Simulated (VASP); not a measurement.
# LiNbO3 (R3c) in VASP: a series of runs

LiNbO3 is run at these levels: LDA; tasks: single point.

Everything below comes from runs of VASP 6.6.1. Logs are shortened: lines on timing, memory, paths and dates and some standing lists are left out, and cuts for length are marked.

## Step 1: The cell of the first run

Symmetry: R3c, No. 161, trigonal system. The conventional cell has a = 5.200 Å, b = 5.200 Å, c = 13.826 Å, α = 90.00°, β = 90.00°, γ = 120.00°. Within 2.7 Å of Li (site symmetry 3) lie 6 O at 2.05 to 2.25 Å. Nb (site symmetry 3) has 6 O at 1.92 to 2.13 Å within 2.5 Å. O (site symmetry 1) has 2 Nb at 1.92 to 2.13 Å and 2 Li at 2.05 to 2.25 Å within 2.5 Å.

## Step 2: Single point, LDA (10.79 Å³/atom)

INCAR reads:

```
SYSTEM = LiNbO3
  PREC = Accurate
  ENCUT = 750
  EDIFF = 1E-6
  ISMEAR = 0
  SIGMA = 0.05
  LREAL = .False.
  LASPH = .True.
  NELM = 120
  ALGO = Normal
  ISIF = 2
  LWAVE = .False.
  LCHARG = .True.
  LELF = .True.
  LVHAR = .True.
  NBANDS = 45
  GGA_COMPAT = .False.
```

KPOINTS reads:

```
Automatic mesh
0
Gamma
  6 6 6
  0 0 0
```

POSCAR reads:

```
LiNbO3
1.0
    2.6001066329      1.5011722644      4.6086023366
   -2.6001066329      1.5011722644      4.6086023366
    0.0000000000     -3.0023445288      4.6086023366
Li Nb O
2 2 6
Direct
    0.2820532489      0.2820532489      0.2820532489
    0.7820532489      0.7820532489      0.7820532489
    0.9985425380      0.9985425380      0.9985425380
    0.4985425380      0.4985425380      0.4985425380
    0.1062571809      0.3667678423      0.7180491900
    0.7180491900      0.1062571809      0.3667678423
    0.3667678423      0.7180491900      0.1062571809
    0.2180491900      0.8667678423      0.6062571809
    0.8667678423      0.6062571809      0.2180491900
    0.6062571809      0.2180491900      0.8667678423
```

Potentials or basis: VASP PAW LDA potentials, release 64 (Li_sv, Nb_sv, O).

On the command line:

```bash
cat potpaw_LDA.64/Li_sv/POTCAR potpaw_LDA.64/Nb_sv/POTCAR potpaw_LDA.64/O/POTCAR > POTCAR
mpirun -np 1 vasp_std > vasp.out
```

OUTCAR:

```text
SYSTEM = LiNbO3
   PREC = Accurate
   ENCUT = 750
   EDIFF = 1E-6
   ISMEAR = 0
   LREAL = .False.
   LASPH = .True.
   NELM = 120
   ISIF = 2

 ion  position               nearest neighbor table
   1  0.282  0.282  0.282-   8 2.05  10 2.05   9 2.05   5 2.25   7 2.25   6 2.25
   2  0.782  0.782  0.782-   7 2.05   6 2.05   5 2.05   9 2.25   8 2.25  10 2.25
   3  0.999  0.999  0.999-   5 1.92   6 1.92   7 1.92   9 2.13   8 2.13  10 2.13
   4  0.499  0.499  0.499-   9 1.92  10 1.92   8 1.92   5 2.13   7 2.13   6 2.13
   5  0.106  0.367  0.718-   3 1.92   2 2.05   4 2.13   1 2.25
   6  0.718  0.106  0.367-   3 1.92   2 2.05   4 2.13   1 2.25
   7  0.367  0.718  0.106-   3 1.92   2 2.05   4 2.13   1 2.25
   8  0.218  0.867  0.606-   4 1.92   1 2.05   3 2.13   2 2.25
   9  0.867  0.606  0.218-   4 1.92   1 2.05   3 2.13   2 2.25
  10  0.606  0.218  0.867-   4 1.92   1 2.05   3 2.13   2 2.25

  LATTYP: Found a trigonal (rhomboedric) cell.
 ALAT       =     5.5002989161
 COS(alpha) =     0.5530697711

  Lattice vectors:

 A1 = (   2.6001066329,   1.5011722644,   4.6086023366)
 A2 = (  -2.6001066329,   1.5011722644,   4.6086023366)
 A3 = (   0.0000000000,  -3.0023445288,   4.6086023366)

Analysis of symmetry for initial positions (statically):
=====================================================================
 Subroutine PRICEL returns:
 Original cell was already a primitive cell.

 Routine SETGRP: Setting up the symmetry group for a
 trigonal (rhombohedral) supercell.

 Subroutine GETGRP returns: Found  6 space group operations
 (whereof  3 operations were pure point group operations)
 out of a pool of 12 trial point group operations.

The static configuration has the point symmetry C_3 .
 The point group associated with its full space group is C_3v.

Analysis of symmetry for dynamics (positions and initial velocities):
=====================================================================
 Subroutine PRICEL returns:
 Original cell was already a primitive cell.

 Routine SETGRP: Setting up the symmetry group for a
 trigonal (rhombohedral) supercell.

 Subroutine GETGRP returns: Found  6 space group operations
 (whereof  3 operations were pure point group operations)
 out of a pool of 12 trial point group operations.

The dynamic configuration has the point symmetry C_3 .
 The point group associated with its full space group is C_3v.

 Subroutine INISYM returns: Found  6 space group operations
 (whereof  3 operations are pure point group operations),
 and found     1 'primitive' translations

----------------------------------------------------------------------------------------

                                     Primitive cell

  volume of cell :     107.9300

  direct lattice vectors                    reciprocal lattice vectors
     2.600106633  1.501172264  4.608602337     0.192299806  0.111024345  0.072328509
    -2.600106633  1.501172264  4.608602337    -0.192299806  0.111024345  0.072328509
     0.000000000 -3.002344529  4.608602337     0.000000000 -0.222048689  0.072328509

  length of vectors
     5.500298916  5.500298916  5.500298916     0.233531654  0.233531654  0.233531654

  position of ions in fractional coordinates (direct lattice)
     0.282053249  0.282053249  0.282053249
     0.782053249  0.782053249  0.782053249
     0.998542538  0.998542538  0.998542538
     0.498542538  0.498542538  0.498542538
     0.106257181  0.366767842  0.718049190
     0.718049190  0.106257181  0.366767842
     0.366767842  0.718049190  0.106257181
     0.218049190  0.866767842  0.606257181
     0.866767842  0.606257181  0.218049190
     0.606257181  0.218049190  0.866767842

  ion indices of the primitive-cell ions
   primitive index   ion index
                 1           1
                 2           2
                 3           3
                 4           4
                 5           5
                 6           6
                 7           7
                 8           8
                 9           9
                10          10

----------------------------------------------------------------------------------------

 KPOINTS: Automatic mesh

Automatic generation of k-mesh.
 Grid dimensions read from file:
 generate k-points for:    6    6    6

 Generating k-lattice:

  Cartesian coordinates                     Fractional coordinates (reciprocal lattice)
     0.032049968  0.018504057  0.012054751     0.166666667 -0.000000000 -0.000000000
    -0.032049968  0.018504057  0.012054751    -0.000000000  0.166666667 -0.000000000
     0.000000000 -0.037008115  0.012054751    -0.000000000 -0.000000000  0.166666667

  Length of vectors
     0.038921942  0.038921942  0.038921942

  Shift w.r.t. Gamma in fractional coordinates (k-lattice)
     0.000000000  0.000000000  0.000000000

 Subroutine IBZKPT returns following result:
 ===========================================

 Found     32 irreducible k-points:

 Following reciprocal coordinates:
            Coordinates               Weight
  0.000000  0.000000  0.000000      1.000000
  0.166667 -0.000000 -0.000000      6.000000
  0.333333 -0.000000 -0.000000      6.000000
  0.500000 -0.000000 -0.000000      3.000000
  0.166667  0.166667 -0.000000      6.000000
  0.333333  0.166667 -0.000000     12.000000
[... 16 lines left out ...]
  0.500000  0.500000  0.166667      6.000000
 -0.333333  0.500000  0.166667     12.000000
 [... further k-points ...]
   k-points           NKPTS =     32   k-points in BZ     NKDIM =     32   number of bands    NBANDS=     45
   number of dos      NEDOS =    301   number of ions     NIONS =     10
   total plane-waves  NPLWV = 125000
   dimension x,y,z NGX =    50 NGY =   50 NGZ =   50
   dimension x,y,z NGXF=   100 NGYF=  100 NGZF=  100
   ions per type =               2   2   6
   NGX,Y,Z   is equivalent  to a cutoff of  15.11, 15.11, 15.11 a.u.
   NGXF,Y,Z  is equivalent  to a cutoff of  30.22, 30.22, 30.22 a.u.
 SYSTEM =  LiNbO3
   PREC   = accura    normal or accurate (medium, high low for compatibility)
   ISTART =      0    job   : 0-new  1-cont  2-samecut
   ICHARG =      2    charge: 1-file 2-atom 10-const
   ISPIN  =      1    spin polarized calculation?
   LNONCOLLINEAR =      F non collinear calculations
   LSORBIT =      F    spin-orbit coupling
   LASPH  =      T    aspherical Exc in radial PAW
   ENCUT  =  750.0 eV  55.12 Ry    7.42 a.u.  12.28 12.28 12.28*2*pi/ulx,y,z
   NELM   =    120;   NELMIN=  2; NELMDL= -5     # of ELM steps
   EDIFF  = 0.1E-05   stopping-criterion for ELM
   LREAL  =      F    real-space projection
   EDIFFG = 0.1E-04   stopping-criterion for IOM
   NSW    =      0    number of steps for IOM
   IBRION =     -1    ionic relax: 0-MD 1-quasi-New 2-CG
   NFREE  =      0    steps in history (QN), initial steepest desc. (CG)
   ISIF   =      2    stress and relaxation
   ISYM   =      2    0-nonsym 1-usesym 2-fastsym
   POTIM  = 0.5000    time-step for ionic-motion
   TEBEG  =    0.0;   TEEND  =   0.0 temperature during run
   PSTRESS=    0.0 pullay stress
   NELECT =      68.0000    total number of electrons
   NUPDOWN=      -1.0000    fix difference up-down
   EMIN   =  10.00;   EMAX   =-10.00  energy-range for DOS
   EFERMI =   0.00;   METHOD = LEGACY
   ISMEAR =     0;   SIGMA  =   0.05  broadening in eV -4-tet -1-fermi 0-gaus
   EFERMI_NEDOS =   21; number of points for ismear=-14 and -15
   IALGO  =     38    algorithm
   IMIX   =      4    mixing-type and parameters
     AMIX     =   0.40;   BMIX     =  1.00
     AMIX_MAG =   1.60;   BMIX_MAG =  1.00
  volume/ion in A,a.u.               =      10.79        72.83
  Fermi-wavevector in a.u.,A,eV,Ry     =   1.403450  2.652137 26.799029  1.969673
  Thomas-Fermi vector in A             =   2.526111
   LORBIT       =      0    0 simple, 1 ext, 2 COOP (PROOUT), +10 PAW based schemes
   GGA     = CA    functional components
   LHFCALC =     F    Hartree Fock is set to
   AEXX    =    0.0000 exact exchange contribution
   IVDW    =     0    specifies the selected vdW correction
   LEPSILON=     F    determine dielectric tensor
   LRPA    =     F    only Hartree local field effects (RPA)
 non-spin polarized calculation
 Gauss-broadening in eV      SIGMA  =   0.05
  energy-cutoff  :      750.00
  volume of cell :      107.93
 maximum number of plane-waves:      5052
 NGX is ok and might be reduce to    50

 number of electron      67.9999998 magnetization

 Free energy of the ion-electron system (eV)
  ---------------------------------------------------
  ext. energy  EPLUGINS =         0.00000000
  ---------------------------------------------------
  free energy    TOTEN  =       -87.37019378 eV

  energy without entropy =      -87.37019378  energy(sigma->0) =      -87.37019378

 E-fermi :   3.3800     XC(G=0): -11.2770

 val. band max:        3.1479523405   @ k =   0.1667   0.1667   0.1667
 cond. band min:       6.3755105523   @ k =   0.5000   0.3333  -0.0000
 fundamental gap:      3.2275582118
 Fermi energy:         3.3800269364

 k-point     1 :       0.0000    0.0000    0.0000
  band No.  band energies     occupation
      1     -50.8792      2.00000
      2     -50.8650      2.00000
      3     -38.2046      2.00000
      4     -38.2015      2.00000
      5     -27.2848      2.00000
      6     -27.2848      2.00000
[... 37 lines left out ...]
     44      12.7249      0.00000
     45      12.7379      0.00000

 k-point     2 :       0.1667   -0.0000   -0.0000
  band No.  band energies     occupation
      1     -50.8782      2.00000
      2     -50.8660      2.00000
      3     -38.2044      2.00000
      4     -38.2017      2.00000
      5     -27.2768      2.00000
      6     -27.2756      2.00000
[... 1048 lines left out ...]
 k-point    24 :      -0.3333    0.5000    0.1667
  band No.  band energies     occupation
      1     -50.8732      2.00000
      2     -50.8709      2.00000
      3     -38.2034      2.00000
      4     -38.2029      2.00000
      5     -27.2894      2.00000
      6     -27.2873      2.00000
[... 37 lines left out ...]
     44      12.3339      0.00000
     45      13.2886      0.00000

 [... further k-points ...]

------------------------ aborting loop because EDIFF is reached ----------------------------------------

  FORCE on cell =-STRESS in cart. coord.  units (eV):
  Direction    XX          YY          ZZ          XY          YZ          ZX
  --------------------------------------------------------------------------------------
  -------------------------------------------------------------------------------------
  Total       -9.6652907     -9.6652907     -6.8165771      0.0000000      0.0000000      0.0000000
  in kB     -143.4773434   -143.4773434   -101.1893388      0.0000000      0.0000000      0.0000000
  external PRESSURE =    -129.3813419 kB  Pullay stress =       0.0000000 kB

 VOLUME and BASIS-vectors are now :
 -----------------------------------------------------------------------------
  energy-cutoff  :      750.00
  volume of cell :      107.93
      direct lattice vectors                 reciprocal lattice vectors
     2.600106633  1.501172264  4.608602337     0.192299806  0.111024345  0.072328509
    -2.600106633  1.501172264  4.608602337    -0.192299806  0.111024345  0.072328509
     0.000000000 -3.002344529  4.608602337     0.000000000 -0.222048689  0.072328509

 POSITION                                       TOTAL-FORCE (eV/Angst)
 -----------------------------------------------------------------------------------
      0.00000      0.00000      3.89961         0.000000     -0.000000     -0.034368
      0.00000      0.00000     10.81252         0.000000     -0.000000     -0.034368
      0.00000      0.00000     13.80566         0.000000     -0.000000      0.356741
      0.00000      0.00000      6.89275         0.000000     -0.000000      0.356741
     -0.67736     -1.44574      5.48919         0.568360     -0.454323     -0.107458
      1.59072      0.13626      5.48919         0.109275      0.719376     -0.107458
     -0.91337      1.30948      5.48919        -0.677635     -0.265053     -0.107458
     -1.68674     -0.19170      7.79349         0.677635     -0.265053     -0.107458
      0.67736      1.55661      7.79349        -0.568360     -0.454323     -0.107458
      1.00938     -1.36491      7.79349        -0.109275      0.719376     -0.107458
 -----------------------------------------------------------------------------------
    total drift:                                0.000000      0.000000     -0.000093

  FREE ENERGIE OF THE ION-ELECTRON SYSTEM (eV)
  ---------------------------------------------------
  free  energy   TOTEN  =       -87.3701937833 eV

  energy  without entropy=      -87.3701937833  energy(sigma->0) =      -87.37019378
```

Wall time 7.1 min (1 thread of Oxide Virtual Turin-like, shared host); peak memory 0.38 GiB.

What came out:

```
Free energy            : -87.3702 eV
Pressure               : -12.9 GPa
Largest force          : 0.736 eV/Å
Band gap on the k mesh : 3.23 eV (least direct gap 3.26 eV)
```

Forces in eV/Å, atoms in the order of the input:
```
Li   0.000  0.000 -0.034
Li   0.000  0.000 -0.034
Nb   0.000  0.000  0.357
Nb   0.000  0.000  0.357
O    0.568 -0.454 -0.107
O    0.109  0.719 -0.107
O   -0.678 -0.265 -0.107
O    0.678 -0.265 -0.107
O   -0.568 -0.454 -0.107
O   -0.109  0.719 -0.107
```

Stress tensor (GPa, compression positive):
```
-14.35   0.00   0.00
  0.00 -14.35   0.00
  0.00   0.00 -10.12
```

Levels at points of the mesh, in eV from the valence-band top:
| k point | band 30 | band 31 | band 32 | band 33 | band 34 | band 35 | band 36 | band 37 | band 38 | band 39 |
| --- | --- | --- | --- | --- | --- | --- | --- | --- | --- | --- |
| (0.00, 0.00, 0.00) | -0.60 | -0.58 | -0.45 | -0.02 | -0.02 | 3.24 | 3.24 | 3.59 | 4.74 | 4.74 |
| (0.50, 0.00, 0.00) | -0.39 | -0.28 | -0.28 | -0.18 | -0.18 | 3.62 | 3.62 | 4.39 | 4.39 | 4.58 |
| (0.50, 0.50, 0.00) | -0.97 | -0.73 | -0.57 | -0.46 | -0.23 | 3.30 | 3.76 | 4.20 | 4.32 | 4.91 |
| (0.50, 0.50, 0.50) | -0.66 | -0.30 | -0.30 | -0.30 | -0.30 | 4.28 | 4.28 | 4.51 | 4.51 | 4.51 |

Caveat: the cell stands under tension.

## Step 3: Single point, LDA (9.49 Å³/atom)

This run uses another cell than the first one, of 9.49 Å³/atom.

INCAR reads:

```
SYSTEM = LiNbO3
PREC = Accurate
ENCUT = 750
EDIFF = 1E-6
ISMEAR = 0
SIGMA = 0.05
LREAL = .FALSE.
LASPH = .TRUE.
NELM = 120
ALGO = Normal
ISIF = 2
LWAVE = .FALSE.
LCHARG = .FALSE.
GGA = CA
NBANDS = 45
GGA_COMPAT = .FALSE.
```

KPOINTS reads:

```
regular mesh
0
G
  6 6 6
  0 0 0
```

POSCAR, as its differences from that of step 2:

```diff
@@ -2,5 +2,5 @@
 1.0
-    2.6001066329      1.5011722644      4.6086023366
-   -2.6001066329      1.5011722644      4.6086023366
-    0.0000000000     -3.0023445288      4.6086023366
+    2.5451166458      1.4694237806      4.2310019120
+   -2.5451166458      1.4694237806      4.2310019120
+    0.0000000000     -2.9388475612      4.2310019121
 Li Nb O
```

Potentials or basis: VASP PAW LDA potentials, release 64 (Li_sv, Nb_sv, O).

On the command line:

```bash
cat potpaw_LDA.64/Li_sv/POTCAR potpaw_LDA.64/Nb_sv/POTCAR potpaw_LDA.64/O/POTCAR > POTCAR
mpirun -np 1 vasp_std > vasp.out
```

It took 5.2 min on 1 thread of Oxide Virtual Turin-like, shared host; peak memory 0.33 GiB.

Results (log left out):

* Free energy: -87.1306 eV
* Pressure: 15.7 GPa
* Largest force: 0.669 eV/Å
* Band gap on the k mesh: 3.67 eV (least direct gap 3.75 eV)

Forces on the atoms (eV/Å):
```
Li   0.000  0.000 -0.219
Li   0.000  0.000 -0.219
Nb   0.000  0.000 -0.005
Nb   0.000  0.000 -0.005
O   -0.451  0.488  0.075
O   -0.197 -0.635  0.075
O    0.648  0.147  0.075
O   -0.648  0.147  0.075
O    0.451  0.488  0.075
O    0.197 -0.635  0.075
```

Stress tensor (GPa, compression positive):
```
11.53  0.00  0.00
 0.00 11.53  0.00
 0.00  0.00 23.99
```

Levels at points of the mesh, in eV from the valence-band top:
```csv
k point,band 32,band 33,band 34,band 35,band 36,band 37
"(0.00, 0.00, 0.00)",-0.23,-0.10,-0.10,3.74,3.74,3.84
"(0.50, 0.00, 0.00)",-0.19,-0.11,-0.11,4.21,4.21,4.99
"(0.50, 0.50, 0.00)",-0.41,-0.38,-0.31,3.73,4.30,4.82
"(0.50, 0.50, 0.50)",-0.42,-0.42,-0.42,4.73,4.73,5.23
```

Caveat: the stress differs along the axes, from 12 to 24 GPa. LDA gaps usually lie below the measured ones, often by a third to a half.

## Step 4: Single point, LDA (9.49 Å³/atom)

This run uses another cell than the first one, of 9.49 Å³/atom.

INCAR reads:

```
PREC = Accurate
ENCUT = 750
EDIFF = 1E-6
ISMEAR = 0
SIGMA = 0.05
LREAL = F
LASPH = T
NELM = 120
ALGO = Normal
ISIF = 2
LWAVE = F
LCHARG = F
NBANDS = 45
GGA_COMPAT = F
```

KPOINTS reads:

```
regular mesh
0
Gamma
  6 6 6
```

POSCAR, as its differences from that of step 3:

```diff
@@ -2,5 +2,5 @@
 1.0
-    2.5451166458      1.4694237806      4.2310019120
-   -2.5451166458      1.4694237806      4.2310019120
-    0.0000000000     -2.9388475612      4.2310019121
+    2.4126768419      1.3929596241      4.7082584343
+   -2.4126768419      1.3929596241      4.7082584343
+    0.0000000000     -2.7859192482      4.7082584343
 Li Nb O
```

On the command line:

```bash
cat potpaw_LDA.64/Li_sv/POTCAR potpaw_LDA.64/Nb_sv/POTCAR potpaw_LDA.64/O/POTCAR > POTCAR
mpirun -np 1 vasp_std > vasp.out
```

Run time: 7.3 min. Hardware: 1 thread of Oxide Virtual Turin-like, shared host; peak memory 0.36 GiB.

The run converged. Its results:

```yaml
Free_energy: -86.9899 eV
Pressure: 19.3 GPa
Largest_force: 1.228 eV/Å
Band_gap_on_the_k_mesh: 3.67 eV
```

Forces in eV/Å, atoms in the order of the input:
```
Li   0.000  0.000  0.143
Li   0.000  0.000  0.143
Nb   0.000  0.000 -0.977
Nb   0.000  0.000 -0.977
O   -0.918  0.767  0.278
O   -0.205 -1.179  0.278
O    1.124  0.412  0.278
O   -1.124  0.412  0.278
O    0.918  0.767  0.278
O    0.205 -1.179  0.278
```

Stress tensor (GPa, compression positive):
```
24.96  0.00  0.00
 0.00 24.96  0.00
 0.00  0.00  7.99
```

Levels at points of the mesh, in eV from the valence-band top:
```csv
k point,band 31,band 32,band 33,band 34,band 35,band 36,band 37,band 38
"(0.00, 0.00, 0.00)",-0.65,-0.58,0.00,0.00,3.67,3.67,4.49,5.67
"(0.50, 0.00, 0.00)",-0.45,-0.45,-0.25,-0.25,4.13,4.13,5.13,5.13
"(0.50, 0.50, 0.00)",-0.79,-0.62,-0.41,-0.24,3.82,4.35,4.89,5.04
"(0.50, 0.50, 0.50)",-0.27,-0.27,-0.27,-0.27,5.28,5.28,5.28,5.28
```

Caveat: the stress differs along the axes, from 8 to 25 GPa; forces of over 1 eV/Å act on the atoms, so gaps and moduli don't describe the material at rest.

## Step 5: The runs side by side

| cell | gap on the mesh (eV) | pressure (GPa) | largest force (eV/Å) |
| --- | --- | --- | --- |
| a = 5.500 Å, angles 56.4°, 10 atoms | 3.23 | -12.9 | 0.74 |
| a = 5.152 Å, angles 59.2°, 10 atoms | 3.67 | 15.7 | 0.67 |
| a = 5.471 Å, angles 52.3°, 10 atoms | 3.67 | 19.3 | 1.23 |

Alike in all rows: task single point; level LDA; potentials or basis VASP PAW LDA potentials, release 64 (Li_sv, Nb_sv, O); no spin polarisation; k mesh 6 × 6 × 6; cutoff (eV) 750; smearing gaussian 0.05 eV.

Caveats: the cell stands under tension (at least some runs); the stress differs along the axes, from 12 to 24 GPa (at least some runs); the stress differs along the axes, from 8 to 25 GPa (at least some runs); forces of over 1 eV/Å act on the atoms, so gaps and moduli don't describe the material at rest (at least some runs).

Total energies depend on the potentials used, so only differences within one code and one set of settings carry meaning.
